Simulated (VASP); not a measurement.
Here is a VASP 6.6.1 calculation.

INCAR

```
SYSTEM = Dy3GaS2
PREC = Accurate
ENCUT = 500
EDIFF = 1E-6
ISMEAR = 0
SIGMA = 0.2
LREAL = .FALSE.
LASPH = .TRUE.
NELM = 200
ALGO = Normal
ISIF = 2
LWAVE = .FALSE.
LCHARG = .FALSE.
GGA = PE
NBANDS = 35
GGA_COMPAT = .FALSE.
LMAXMIX = 6
```

File KPOINTS:

```
Automatic mesh
0
G
  3 3 3
  0 0 0
```

The input POSCAR:

```
Dy3GaS2
1.0
    4.1365956292     -4.2703692596      0.0000000000
    4.1365956292      4.2703692596      0.0000000000
    0.0000000000      0.0000000000      7.7918333772
Dy Ga S
3 1 2
Direct
    0.0000000000      0.5000000000      0.0000000000
    0.5000000000      0.0000000000      0.0000000000
    0.5000000000      0.5000000000      0.0000000000
    0.0000000000      0.0000000000      0.0000000000
    0.5000000000      0.5000000000      0.6891972295
    0.5000000000      0.5000000000      0.3108027705
```

Potentials or basis: VASP PAW PBE potentials, release 64 (Dy_3, Ga_d, S), 4f in core.

Run with:

```console
$ cat potpaw_PBE.64/Dy_3/POTCAR potpaw_PBE.64/Ga_d/POTCAR potpaw_PBE.64/S/POTCAR > POTCAR
$ mpirun -np 1 vasp_std > vasp.out
```

Q: Estimate the pressure.

A: 0.2 GPa.

Q: What does it give for the largest force?

A: 0.082 eV/Å.

Q: What does it give for the band gap on the k mesh?

A: Zero (bands 26 and 27 overlap by 0.29 eV).

Forces in eV/Å, atoms in the order of the input:
```
Dy   0.000  0.000  0.000
Dy   0.000  0.000  0.000
Dy   0.000  0.000  0.000
Ga   0.000  0.000  0.000
S    0.000  0.000 -0.082
S    0.000  0.000  0.082
```

Caveat: spin-orbit coupling is left out, which moves the levels of the heavy elements; this functional lacks dispersion, which binds layers or chains, so the pressure and a relaxed spacing across them are unreliable; the 4f electrons are frozen in the core, so they carry no moment and show no levels; the run has no spin polarisation. With open d or f shells a metallic result of PBE can be an artefact of self-interaction; +U or a hybrid may open a gap.

The PBE single point behind this (6 atoms in its input) took 60 s on one MPI rank of AMD EPYC 9R45 (Zen 5). The host was shared with other jobs.
